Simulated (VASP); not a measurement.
A run of VASP 6.6.1:

INCAR

```
SYSTEM = Mg3SeO
  PREC = Accurate
  ENCUT = 600
  EDIFF = 1E-6
  ISMEAR = 0
  SIGMA = 0.1
  LREAL = .FALSE.
  LASPH = .TRUE.
  NELM = 200
  ALGO = Normal
  ISIF = 2
  LWAVE = .FALSE.
  LCHARG = .FALSE.
  ISPIN = 2
  MAGMOM = 0 0 0 0 1
  LORBIT = 11
  GGA = PE
  NBANDS = 21
  GGA_COMPAT = .FALSE.
```

File KPOINTS:

```
regular mesh
0
G
  4 4 4
  0 0 0
```

File POSCAR:

```
Mg3SeO
1.0
    4.1862299800      0.0000000000      0.0000000000
    0.0000000000      4.1862299800      0.0000000000
    0.0000000000      0.0000000000      4.1862299800
Mg Se O
3 1 1
Direct
    0.5000000000      0.5000000000      0.0000000000
    0.0000000000      0.5000000000      0.5000000000
    0.5000000000      0.0000000000      0.5000000000
    0.5000000000      0.5000000000      0.5000000000
    0.0000000000      0.0000000000      0.0000000000
```

Potentials or basis: VASP PAW PBE potentials, release 64 (Mg, Se, O).

The run is started by

```console
$ cat potpaw_PBE.64/Mg/POTCAR potpaw_PBE.64/Se/POTCAR potpaw_PBE.64/O/POTCAR > POTCAR
$ mpirun -np 1 vasp_std > vasp.out
```

Hardware: 1 thread of Intel Xeon 8481C (shared host).

Question: How long does it take, and how much memory?

Answer: It took 72 s on 1 thread of Intel Xeon 8481C, on a shared host, peak memory 0.25 GiB. Counts: scf iterations 14, k points 10.
